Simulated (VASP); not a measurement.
Input of a VASP 6.6.1 run:

The input INCAR:

```
PREC = Accurate
ENCUT = 400
EDIFF = 1E-6
ISMEAR = 0
SIGMA = 0.03
LREAL = F
LASPH = T
NELM = 120
ALGO = Normal
ISIF = 2
LWAVE = F
LCHARG = F
LDIPOL = T
IDIPOL = 3
DIPOL = 0.5 0.5 0.285
GGA = PS
IVDW = 13
NBANDS = 20
GGA_COMPAT = F
NELMDL = -8
```

Contents of KPOINTS:

```
Automatic mesh
0
Gamma
  12 12 1
```

File POSCAR:

```
MoS2
1.0
    3.1251716968      0.0000000000      0.0000000000
   -1.5625858484      2.7064780806      0.0000000000
    0.0000000000      0.0000000000     30.0399999981
S Mo
2 1
Direct
    0.6666666667      0.3333333333      0.2329752622
    0.6666666667      0.3333333333      0.3369315287
    0.3333333333      0.6666666667      0.2849533955
```

Potentials or basis: VASP PAW PBE potentials, release 64 (S, Mo_sv).

Command:

```bash
$ cat potpaw_PBE.64/S/POTCAR potpaw_PBE.64/Mo_sv/POTCAR > POTCAR
$ mpirun -np 1 vasp_std > vasp.out
```

Problem. Predict the dispersion energy per atom.

Solution. -0.171 eV.

Problem. Predict the band gap on the k mesh.

Solution. 1.87 eV.

Forces on the atoms (eV/Å):
```
S    0.000  0.000  0.002
S    0.000  0.000 -0.002
Mo   0.000  0.000  0.000
```

Caveat: the PAW data sets were made with another functional, which shifts forces and pressure a little.

Run time: the PBEsol+D4 single point behind this (3 atoms in its input) took 1.7 min (wall time) on one MPI rank of Intel Xeon 8481C. The host was shared with other jobs, which can slow a run.
